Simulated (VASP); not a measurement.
CO2:

```
C O
1.0
    -1.77590    1.77590    2.95920
     1.77590   -1.77590    2.95920
     1.77590    1.77590   -2.95920
C O
2 4
Direct
  0.00000 0.00000 0.00000
  0.75000 0.25000 0.50000
  0.37500 0.33900 0.46400
  0.66100 0.12500 0.03600
  0.87500 0.91100 0.53600
  0.08900 0.62500 0.96400
```

| Quantity | Value |
| --- | --- |
| Program | VASP 6.6.1 |
| Task | relaxation of cell and atoms |
| Functional | PBE |
| Potentials or basis | VASP PAW PBE potentials, release 64 (C, O) |
| Cutoff | 600 eV |
| k mesh | 10 × 10 × 10 |
| Occupations | fermi-dirac, width 0.02 eV |
| Spin | no spin polarisation |

At the start: pressure 39.6 GPa; volume 6.22 Å³/atom.

Task: How do energy, volume and symmetry change on relaxing?

Result: Over 22 steps the energy falls by 225.9 meV/atom and the volume is 7.86 Å³/atom (+26.4 %); space group I-42d (No. 122, to 0.1 Å) before and after.

Step by step:
| step | energy change (eV) | largest force (eV/Å) | pressure (GPa) | volume (Å³) |
| --- | --- | --- | --- | --- |
| 1 | 0.0000 | 1.2826 | 39.58 | 37.33 |
| 2 | -0.8583 | 1.9471 | -14.91 | 46.26 |
| 3 | -0.9004 | 1.8327 | -7.33 | 44.36 |
| 4 | -1.1699 | 0.5048 | 6.37 | 45.28 |
| 5 | -1.1868 | 0.0606 | 3.45 | 45.10 |
| 6 | -1.2723 | 0.0035 | 0.32 | 46.27 |
| 7 | -1.3271 | 0.0795 | -5.31 | 48.61 |
| 8 | -1.3287 | 0.0628 | -4.30 | 48.17 |
| 9 | -1.3391 | 0.4189 | 3.96 | 47.07 |
| 10 | -1.3480 | 0.2192 | 0.51 | 47.52 |
| 11 | -1.3543 | 0.0146 | -0.72 | 47.43 |
| 12 | -1.3544 | 0.0171 | -0.55 | 47.44 |
| 13 | -1.3547 | 0.0419 | 0.33 | 47.23 |
| 14 | -1.3547 | 0.0366 | 0.14 | 47.28 |
| 15 | -1.3550 | 0.0032 | -0.05 | 47.23 |
| 16 | -1.3550 | 0.0095 | -0.07 | 47.22 |
| 17 | -1.3551 | 0.0014 | 0.11 | 47.18 |
| 18 | -1.3551 | 0.0032 | 0.19 | 47.15 |
| 19 | -1.3551 | 0.0150 | -0.15 | 47.20 |
| 20 | -1.3551 | 0.0074 | -0.02 | 47.18 |
| 21 | -1.3551 | 0.0066 | 0.00 | 47.18 |
| 22 | -1.3551 | 0.0006 | 0.04 | 47.18 |

Final structure:
```xyz
6
Lattice="-1.9840 1.9840 2.9966 1.9840 -1.9840 2.9966 1.9840 1.9840 -2.9966" Properties=species:S:1:pos:R:3 pbc="T T T"
C     0.0000    0.0000    0.0000
C     0.0000    1.9840    1.4983
O     0.6536    0.9920    0.7491
O    -0.9920    1.3304    2.2474
O     1.3304    0.9920    3.7457
O     2.9760    0.6536   -0.7491
```

Caveat: the volume moved by over 15 % at a fixed basis, so the end points are rough.

Run time: the PBE cell relaxation behind this (6 atoms in its input) took 5.3 min (wall time) on one MPI rank of Intel Xeon 6975P-C (Granite Rapids). Launch command: `mpirun -np 1 vasp_std > vasp.out`. The host was shared, so the time is rough.
